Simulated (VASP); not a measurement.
# TiH5 (F-43m) in VASP: notebook

The runs below take TiH5 through single point, relaxation of cell and atoms, with PBE.

All numbers are computed with VASP 6.6.1; they aren't measurements. Logs are shortened: lines on timing, memory, paths and dates and some standing lists are left out, and cuts for length are marked.

## 1. The cell of the first run

The structure is cubic, space group F-43m (No. 216). The conventional cell has a = 4.860 Å, b = 4.860 Å, c = 4.860 Å, α = 90.00°, β = 90.00°, γ = 90.00°. Within 2.7 Å of Ti (site symmetry -43m) lie 16 H at 2.01 to 2.10 Å. Within 2.7 Å of H (site symmetry -43m) lie 12 H at 2.02 Å and 4 Ti at 2.10 Å. Within 2.3 Å of H (site symmetry 3m) lie 9 H at 1.69 to 2.02 Å and 3 Ti at 2.01 Å.

The cell was generated, and may not be a known phase.

## 2. Single point, PBE, collinear spin

The input, INCAR:

```
SYSTEM = TiH5
PREC     = Accurate       ! precision mode
ENCUT    = 500            ! plane-wave cutoff, eV
EDIFF    = 1E-6           ! SCF threshold, eV
ISMEAR   = 0              ! smearing method
SIGMA    = 0.1            ! smearing width, eV
LREAL    = .False.        ! projectors in reciprocal space
LASPH    = .True.         ! aspherical terms in the spheres
NELM     = 200            ! most SCF steps
ALGO     = Normal         ! electronic algorithm
ISIF     = 2              ! what is computed and relaxed
LWAVE    = .False.        ! write WAVECAR
LCHARG   = .False.        ! write CHGCAR
ISPIN    = 2              ! spin polarisation
MAGMOM   = 1 0 0 0 0 0    ! initial moments
LORBIT   = 11             ! projections on sites
LMAXMIX  = 4              ! l up to which the mixer works
GGA      = PE             ! functional
NBANDS   = 22             ! bands
GGA_COMPAT= .False.
```

The input, KPOINTS:

```
Automatic mesh
0
Gamma
  6 6 6
  0 0 0
```

The input, POSCAR:

```
TiH5
1.0
    0.0000000000      2.4297988358      2.4297988358
    2.4297988358      0.0000000000      2.4297988358
    2.4297988358      2.4297988358      0.0000000000
Ti H
1 5
Direct
    0.0000000000      0.0000000000      0.0000000000
    0.2500000000      0.2500000000      0.2500000000
    0.6267407700      0.6267407700      0.6267407700
    0.1197776900      0.6267407700      0.6267407700
    0.6267407700      0.1197776900      0.6267407700
    0.6267407700      0.6267407700      0.1197776900
```

Potentials or basis: VASP PAW PBE potentials, release 64 (Ti_sv, H).

Command:

```bash
cat potpaw_PBE.64/Ti_sv/POTCAR potpaw_PBE.64/H/POTCAR > POTCAR
mpirun -np 1 vasp_std > vasp.out
```

OUTCAR:

```text
SYSTEM = TiH5
   PREC = Accurate
   ENCUT = 500
   EDIFF = 1E-6
   ISMEAR = 0
   LREAL = .False.
   LASPH = .True.
   NELM = 200
   ISIF = 2
   ISPIN = 2
   LORBIT = 11
   GGA = PE

 ion  position               nearest neighbor table
   1  0.000  0.000  0.000-
   2  0.250  0.250  0.250-
   3  0.627  0.627  0.627-
   4  0.120  0.627  0.627-
   5  0.627  0.120  0.627-
   6  0.627  0.627  0.120-

  LATTYP: Found a face centered cubic cell.
 ALAT       =     4.8595976716

  Lattice vectors:

 A1 = (   0.0000000000,   2.4297988358,   2.4297988358)
 A2 = (   2.4297988358,   0.0000000000,   2.4297988358)
 A3 = (   2.4297988358,   2.4297988358,   0.0000000000)

Analysis of symmetry for initial positions (statically):
=====================================================================
 Subroutine PRICEL returns:
 Original cell was already a primitive cell.

 Routine SETGRP: Setting up the symmetry group for a
 face centered cubic supercell.

 Subroutine GETGRP returns: Found 24 space group operations
 (whereof 24 operations were pure point group operations)
 out of a pool of 48 trial point group operations.

The static configuration has the point symmetry T_d .

Analysis of symmetry for dynamics (positions and initial velocities):
=====================================================================
 Subroutine PRICEL returns:
 Original cell was already a primitive cell.

 Routine SETGRP: Setting up the symmetry group for a
 face centered cubic supercell.

 Subroutine GETGRP returns: Found 24 space group operations
 (whereof 24 operations were pure point group operations)
 out of a pool of 48 trial point group operations.

The dynamic configuration has the point symmetry T_d .

Analysis of structural, dynamic, and magnetic symmetry:
=====================================================================
 Subroutine PRICEL returns:
 Original cell was already a primitive cell.

 Routine SETGRP: Setting up the symmetry group for a
 face centered cubic supercell.

 Subroutine GETGRP returns: Found 24 space group operations
 (whereof 24 operations were pure point group operations)
 out of a pool of 48 trial point group operations.

The overall configuration has the point symmetry T_d .

 Subroutine INISYM returns: Found 24 space group operations
 (whereof 24 operations are pure point group operations),
 and found     1 'primitive' translations

----------------------------------------------------------------------------------------

                                     Primitive cell

  volume of cell :      28.6907

  direct lattice vectors                    reciprocal lattice vectors
     0.000000000  2.429798836  2.429798836    -0.205778352  0.205778352  0.205778352
     2.429798836  0.000000000  2.429798836     0.205778352 -0.205778352  0.205778352
     2.429798836  2.429798836  0.000000000     0.205778352  0.205778352 -0.205778352

  length of vectors
     3.436254467  3.436254467  3.436254467     0.356418561  0.356418561  0.356418561

  position of ions in fractional coordinates (direct lattice)
     0.000000000  0.000000000  0.000000000
     0.250000000  0.250000000  0.250000000
     0.626740770  0.626740770  0.626740770
     0.119777690  0.626740770  0.626740770
     0.626740770  0.119777690  0.626740770
     0.626740770  0.626740770  0.119777690

  ion indices of the primitive-cell ions
   primitive index   ion index
                 1           1
                 2           2
                 3           3
                 4           4
                 5           5
                 6           6

----------------------------------------------------------------------------------------

 KPOINTS: Automatic mesh

Automatic generation of k-mesh.
 Grid dimensions read from file:
 generate k-points for:    6    6    6

 Generating k-lattice:

  Cartesian coordinates                     Fractional coordinates (reciprocal lattice)
    -0.034296392  0.034296392  0.034296392     0.166666667  0.000000000  0.000000000
     0.034296392 -0.034296392  0.034296392     0.000000000  0.166666667  0.000000000
     0.034296392  0.034296392 -0.034296392     0.000000000  0.000000000  0.166666667

  Length of vectors
     0.059403093  0.059403093  0.059403093

  Shift w.r.t. Gamma in fractional coordinates (k-lattice)
     0.000000000  0.000000000  0.000000000

 Subroutine IBZKPT returns following result:
 ===========================================

 Found     16 irreducible k-points:

 Following reciprocal coordinates:
            Coordinates               Weight
  0.000000  0.000000  0.000000      1.000000
  0.166667  0.000000  0.000000      8.000000
  0.333333  0.000000  0.000000      8.000000
  0.500000  0.000000  0.000000      4.000000
  0.166667  0.166667  0.000000      6.000000
  0.333333  0.166667  0.000000     24.000000
[... 8 lines left out ...]
 -0.333333  0.333333  0.166667     24.000000
 -0.333333  0.500000  0.166667     12.000000
   k-points           NKPTS =     16   k-points in BZ     NKDIM =     16   number of bands    NBANDS=     22
   number of dos      NEDOS =    301   number of ions     NIONS =      6
   total plane-waves  NPLWV =  21952
   dimension x,y,z NGX =    28 NGY =   28 NGZ =   28
   dimension x,y,z NGXF=    56 NGYF=   56 NGZF=   56
   ions per type =               1   5
   NGX,Y,Z   is equivalent  to a cutoff of  13.55, 13.55, 13.55 a.u.
   NGXF,Y,Z  is equivalent  to a cutoff of  27.09, 27.09, 27.09 a.u.
 SYSTEM =  TiH5
   PREC   = accura    normal or accurate (medium, high low for compatibility)
   ISTART =      0    job   : 0-new  1-cont  2-samecut
   ICHARG =      2    charge: 1-file 2-atom 10-const
   ISPIN  =      2    spin polarized calculation?
   LNONCOLLINEAR =      F non collinear calculations
   LSORBIT =      F    spin-orbit coupling
   LASPH  =      T    aspherical Exc in radial PAW
   ENCUT  =  500.0 eV  36.75 Ry    6.06 a.u.   6.27  6.27  6.27*2*pi/ulx,y,z
   NELM   =    200;   NELMIN=  2; NELMDL= -5     # of ELM steps
   EDIFF  = 0.1E-05   stopping-criterion for ELM
   LREAL  =      F    real-space projection
[... 7 lines left out ...]
   TEBEG  =    0.0;   TEEND  =   0.0 temperature during run
   PSTRESS=    0.0 pullay stress
   NELECT =      17.0000    total number of electrons
   NUPDOWN=      -1.0000    fix difference up-down
   EMIN   =  10.00;   EMAX   =-10.00  energy-range for DOS
   EFERMI =   0.00;   METHOD = LEGACY
   ISMEAR =     0;   SIGMA  =   0.10  broadening in eV -4-tet -1-fermi 0-gaus
   EFERMI_NEDOS =   21; number of points for ismear=-14 and -15
   IALGO  =     38    algorithm
   IMIX   =      4    mixing-type and parameters
     AMIX     =   0.40;   BMIX     =  1.00
     AMIX_MAG =   1.60;   BMIX_MAG =  1.00
  volume/ion in A,a.u.               =       4.78        32.27
  Fermi-wavevector in a.u.,A,eV,Ry     =   1.375026  2.598422 25.724477  1.890696
  Thomas-Fermi vector in A             =   2.500399
   LORBIT       =     11    0 simple, 1 ext, 2 COOP (PROOUT), +10 PAW based schemes
   GGA     = PE    functional components
   LHFCALC =     F    Hartree Fock is set to
   AEXX    =    0.0000 exact exchange contribution
   IVDW    =     0    specifies the selected vdW correction
   LEPSILON=     F    determine dielectric tensor
   LRPA    =     F    only Hartree local field effects (RPA)
 spin polarized calculation
 Gauss-broadening in eV      SIGMA  =   0.10
  energy-cutoff  :      500.00
  volume of cell :       28.69
 maximum number of plane-waves:       745
 NGX is ok and might be reduce to    28

 number of electron      16.9999997 magnetization       0.0002000

 number of electron      16.9999997 magnetization      -0.0000292

 Free energy of the ion-electron system (eV)
  ---------------------------------------------------
  ext. energy  EPLUGINS =         0.00000000
  ---------------------------------------------------
  free energy    TOTEN  =       -22.77232806 eV

  energy without entropy =      -22.76335370  energy(sigma->0) =      -22.76784088

 E-fermi :   6.8660     XC(G=0): -11.7564

 val. band max:        6.8656748835   @ k =   0.5000   0.0000   0.0000
 cond. band min:       6.9503136980   @ k =  -0.3333   0.5000   0.1667
 fundamental gap:      0.0846388146
 Fermi energy:         6.8660042951

 spin component 1

 k-point     1 :       0.0000    0.0000    0.0000
  band No.  band energies     occupation
      1     -50.5063      1.00000
      2     -26.7066      1.00000
      3     -26.7066      1.00000
      4     -26.7066      1.00000
      5      -6.1435      1.00000
      6       5.1036      1.00000
[... 12 lines left out ...]
     19      23.8462      0.00000
[... 328 lines left out ...]
      3     -26.7955      1.00000
      4     -26.7703      1.00000
      5      -0.7886      1.00000
      6      -0.6624      1.00000
[... 12 lines left out ...]
     19      26.5157      0.00000
     20      27.2777      0.00000
 Fermi energy:         6.8660042951

 spin component 2

 k-point     1 :       0.0000    0.0000    0.0000
  band No.  band energies     occupation
      1     -50.5062      1.00000
      2     -26.7065      1.00000
      3     -26.7065      1.00000
      4     -26.7065      1.00000
      5      -6.1435      1.00000
      6       5.1036      1.00000
[... 12 lines left out ...]
     19      23.8462      0.00000
[... 328 lines left out ...]
      3     -26.7953      1.00000
      4     -26.7702      1.00000
      5      -0.7886      1.00000
      6      -0.6624      1.00000
[... 12 lines left out ...]
     19      26.5157      0.00000
     20      27.2778      0.00000
 [bands above 20 left out]

------------------------ aborting loop because EDIFF is reached ----------------------------------------

  FORCE on cell =-STRESS in cart. coord.  units (eV):
  Direction    XX          YY          ZZ          XY          YZ          ZX
  --------------------------------------------------------------------------------------
  -------------------------------------------------------------------------------------
  Total       -0.0995606     -0.0995606     -0.0995606      0.0000000      0.0000000     -0.0000000
  in kB       -5.5597745     -5.5597745     -5.5597745      0.0000000      0.0000000     -0.0000000
  external PRESSURE =      -5.5597745 kB  Pullay stress =       0.0000000 kB

 VOLUME and BASIS-vectors are now :
 -----------------------------------------------------------------------------
  energy-cutoff  :      500.00
  volume of cell :       28.69
      direct lattice vectors                 reciprocal lattice vectors
     0.000000000  2.429798836  2.429798836    -0.205778352  0.205778352  0.205778352
     2.429798836  0.000000000  2.429798836     0.205778352 -0.205778352  0.205778352
     2.429798836  2.429798836  0.000000000     0.205778352  0.205778352 -0.205778352

 POSITION                                       TOTAL-FORCE (eV/Angst)
 -----------------------------------------------------------------------------------
      0.00000      0.00000      0.00000         0.000000      0.000000      0.000000
      1.21490      1.21490      1.21490         0.000000      0.000000      0.000000
      3.04571      3.04571      3.04571        -0.009558     -0.009558     -0.009558
      3.04571      1.81389      1.81389        -0.009558      0.009558      0.009558
      1.81389      3.04571      1.81389         0.009558     -0.009558      0.009558
      1.81389      1.81389      3.04571         0.009558      0.009558     -0.009558
 -----------------------------------------------------------------------------------
    total drift:                               -0.000000     -0.000000     -0.000000

  FREE ENERGIE OF THE ION-ELECTRON SYSTEM (eV)
  ---------------------------------------------------
  free  energy   TOTEN  =       -22.7723280596 eV

  energy  without entropy=      -22.7633536965  energy(sigma->0) =      -22.76784088

 total charge

# of ion       s       p       d       tot
------------------------------------------
    1        2.147   6.149   1.998  10.295
    2        0.465   0.017   0.000   0.482
    3        0.495   0.020   0.000   0.514
    4        0.495   0.020   0.000   0.514
    5        0.495   0.020   0.000   0.514
    6        0.495   0.020   0.000   0.514
--------------------------------------------------
tot          4.591   6.245   1.998  12.834

 magnetization (x)

# of ion       s       p       d       tot
------------------------------------------
    1       -0.000  -0.000   0.000   0.000
    2       -0.000   0.000   0.000  -0.000
    3       -0.000   0.000   0.000  -0.000
    4       -0.000   0.000   0.000  -0.000
    5       -0.000   0.000   0.000  -0.000
    6       -0.000   0.000   0.000  -0.000
--------------------------------------------------
tot         -0.000  -0.000   0.000   0.000
```

Wall time 21 s (1 thread of Intel Xeon Platinum 8375C at 2.90GHz (Ice Lake), shared host); peak memory 0.17 GiB.

What came out:

```yaml
Free_energy: -22.7723 eV
Pressure: -0.6 GPa
Largest_force: 0.017 eV/Å
Net_moment: 0.00 μB per cell
Valence_electrons_inside_the_program's_atomic_spheres: Ti 10.29; H 0.48, 0.51 (each value once)
```

Forces on the atoms (eV/Å):
```
Ti   0.000  0.000  0.000
H    0.000  0.000  0.000
H   -0.010 -0.010 -0.010
H   -0.010  0.010  0.010
H    0.010 -0.010  0.010
H    0.010  0.010 -0.010
```

Caveat: the k points lie up to 0.37 Å⁻¹ apart.

## 3. Relaxation of cell and atoms, PBE

This run uses another cell than the first one, of 8.69 Å³/atom.

The input, INCAR:

```
  PREC = Accurate
  ENCUT = 500
  EDIFF = 1E-7
  ISMEAR = 0
  SIGMA = 0.1
  LREAL = F
  LASPH = T
  NELM = 120
  ALGO = Normal
  ISIF = 3
  LWAVE = F
  LCHARG = F
  GGA = PE
  IBRION = 2
  NSW = 90
  EDIFFG = -0.04
  GGA_COMPAT = F
  NELMIN = 4
```

The input, KPOINTS:

```
regular mesh
0
Gamma
  6 6 6
```

The input, POSCAR:

```
TiH5
1.0
    0.0000000000      2.9647580000      2.9647580000
    2.9647580000      0.0000000000      2.9647580000
    2.9647580000      2.9647580000      0.0000000000
Ti H
1 5
Direct
    0.0000000000      0.0000000000      0.0000000000
    0.7500000000      0.7500000000      0.7500000000
    0.3758891600      0.3758891600      0.8723325100
    0.3758891600      0.8723325100      0.3758891600
    0.3758891600      0.3758891600      0.3758891600
    0.8723325100      0.3758891600      0.3758891600
```

Potentials or basis: VASP PAW PBE potentials, release 64 (Ti_sv, H).

Command:

```bash
cat potpaw_PBE.64/Ti_sv/POTCAR potpaw_PBE.64/H/POTCAR > POTCAR
mpirun -np 1 vasp_std > vasp.out
```

Run time: 64 s. Hardware: 1 thread of Intel Xeon Platinum 8375C at 2.90GHz (Ice Lake), shared host; peak memory 0.19 GiB.

Results (log left out):

- Free energy: -22.7878 eV
- Relaxed volume: 4.80 Å³/atom
- Relaxed cell: a = 3.440 Å, b = 3.440 Å, c = 3.440 Å, α = 60.00°, β = 60.00°, γ = 60.00°
- Space group after relaxing (to 0.1 Å): F-43m (No. 216)
- Energy gained by relaxing: 536.4 meV/atom
- Ionic steps: 6
- Pressure after relaxing: -0.7 GPa
- Band gap on the k mesh: zero (an odd number of electrons rules out a gap without spin polarisation)

Step by step:
| step | energy change (eV) | largest force (eV/Å) | pressure (GPa) | volume (Å³) |
| --- | --- | --- | --- | --- |
| 1 | 0.0000 | 0.2495 | -27.53 | 52.12 |
| 2 | -1.7986 | 0.2101 | -26.13 | 41.65 |
| 3 | -0.4291 | 0.7107 | 125.20 | 18.81 |
| 4 | -2.9742 | 0.1204 | -15.48 | 33.14 |
| 5 | -3.2041 | 0.0419 | 4.94 | 27.68 |
| 6 | -3.2184 | 0.0000 | -0.68 | 28.78 |

Final structure:
```cif
data_structure
_symmetry_space_group_name_H-M 'P 1'
_symmetry_Int_Tables_number 1
_cell_length_a 3.4398
_cell_length_b 3.4398
_cell_length_c 3.4398
_cell_angle_alpha 60.000
_cell_angle_beta 60.000
_cell_angle_gamma 60.000
_cell_volume 28.78
loop_
_atom_site_label
_atom_site_type_symbol
_atom_site_fract_x
_atom_site_fract_y
_atom_site_fract_z
_atom_site_occupancy
Ti1 Ti 0.00000 0.00000 0.00000 1
H1 H 0.75000 0.75000 0.75000 1
H2 H 0.37358 0.37358 0.87927 1
H3 H 0.37358 0.87927 0.37358 1
H4 H 0.37358 0.37358 0.37358 1
H5 H 0.87927 0.37358 0.37358 1
```

Levels at points of the mesh, in eV from the Fermi level:
```tsv
k point	band 7	band 8	band 9	band 10	band 11	band 12
(0.00, 0.00, 0.00)	-1.75	-1.75	-0.17	0.60	0.60	3.78
(0.50, 0.00, 0.00)	-2.51	-2.51	-0.01	1.39	1.39	2.75
(0.50, 0.50, 0.00)	-5.51	-0.65	-0.65	1.38	1.69	1.69
```

Caveat: the volume moved by over 15 % at a fixed basis, so the end points are rough; an odd number of electrons without spin polarisation forces a metal; a magnetic or distorted state may lie lower.

The gap in the log of VASP goes by the Fermi energy; the results here count the filled bands.